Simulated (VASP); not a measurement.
Here is a VASP 6.6.1 calculation.

The input INCAR:

```
SYSTEM = WC
PREC = Accurate
ENCUT = 600
EDIFF = 1E-6
ISMEAR = 0
SIGMA = 0.1
LREAL = .FALSE.
LASPH = .TRUE.
NELM = 120
ALGO = Normal
ISIF = 2
LWAVE = .FALSE.
LCHARG = .FALSE.
GGA = PE
NBANDS = 16
GGA_COMPAT = .FALSE.
```

File KPOINTS:

```
regular mesh
0
G
  6 6 6
  0 0 0
```

Contents of POSCAR:

```
WC
1.0
    2.1595358300     -2.3137521400      0.0000000000
    2.1595358300      2.3137521400      0.0000000000
    0.0000000000      0.0000000000      3.3061572300
W C
1 1
Direct
    0.5000000000      0.5000000000      0.5000000000
    0.0000000000      0.0000000000      0.5000000000
```

Potentials or basis: VASP PAW PBE potentials, release 64 (W_sv, C).

Launch:

```sh
$ cat potpaw_PBE.64/W_sv/POTCAR potpaw_PBE.64/C/POTCAR > POTCAR
$ mpirun -np 1 vasp_std > vasp.out
```

Problem. Predict the pressure.

Solution. -35.5 GPa.

Problem. Predict the band gap on the k mesh.

Solution. Zero (bands 9 and 10 overlap by 1.64 eV).

Stress tensor (GPa, compression positive):
```
-36.04   0.00   0.00
  0.00 -56.29   0.00
  0.00   0.00 -14.11
```

Caveat: the stress differs along the axes, from -56 to -14 GPa; spin-orbit coupling is left out, which moves the levels of the heavy elements.

Time and hardware: the PBE single point behind this (2 atoms in its input) took 53 s of wall time on one MPI rank of Intel Xeon 8481C. The host was shared, so the time is rough.
